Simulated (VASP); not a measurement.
YHg: single point with LDA

The system is YHg.

```
Y Hg
1.0
     3.68200    0.00000    0.00000
     0.00000    3.68200    0.00000
     0.00000    0.00000    3.68200
Y Hg
1 1
Direct
  0.50000 0.50000 0.54074
  0.00000 0.00000 0.00000
```

This cell differs from its parent crystal: all Y atoms moved +0.150 Å, as atom 1 along Cartesian [0 0 1].

| Property | Result |
| --- | --- |
| Program | VASP 6.6.1 |
| Task | single point |
| Functional | LDA |
| Potentials or basis | VASP PAW LDA potentials, release 64 (Y_sv, Hg) |
| Cutoff | 520 eV |
| k mesh | 14 × 14 × 14 |
| Occupations | gaussian, width 0.15 eV |
| Spin | no spin polarisation |
| Dipole correction | no |
| Further INCAR settings | ALGO = Fast; EDIFF = 1e-06; NBANDS = 18 |

```json
{"Pressure": "-2.9 GPa", "Largest force": "0.288 eV/Å", "Band gap on the k mesh": "zero (an odd number of electrons rules out a gap without spin polarisation)"}
```

Forces in eV/Å, atoms in the order of the input:
```
Y    0.000  0.000 -0.288
Hg   0.000  0.000  0.288
```

Stress tensor (GPa, compression positive):
```
-2.79  0.00  0.00
 0.00 -2.79  0.00
 0.00  0.00 -2.97
```

Levels at points of the mesh, in eV from the Fermi level:
```
           k point  band 8  band 9  band 10  band 11  band 12  band 13  band 14  band 15
(0.00, 0.00, 0.00)   -7.23   -7.21    -7.21     0.17     0.25     3.73     3.73     3.79
(0.50, 0.00, 0.00)   -7.33   -7.15    -5.00    -3.62     0.04     1.02     1.08     3.57
(0.00, 0.00, 0.50)   -7.32   -7.16    -5.02    -3.60     0.02     1.03     1.03     3.55
(0.50, 0.50, 0.00)   -7.46   -6.81    -4.60    -0.50    -0.50     0.49     2.80     2.80
(0.00, 0.50, 0.50)   -7.47   -6.80    -4.55    -0.55    -0.52     0.57     2.81     2.86
(0.50, 0.50, 0.50)   -6.79   -6.78    -2.36    -1.98    -1.98    -1.59     4.85     4.85
```

Wall time 120 s on 1 thread of Intel(R) Xeon(R) 6975P-C (Granite Rapids), with other jobs on the host, peak memory 0.39 GiB.

Caveat: the cell differs from its parent crystal (all Y atoms moved +0.150 Å, as atom 1 along Cartesian [0 0 1]); spin-orbit coupling is left out, which moves the levels of the heavy elements.
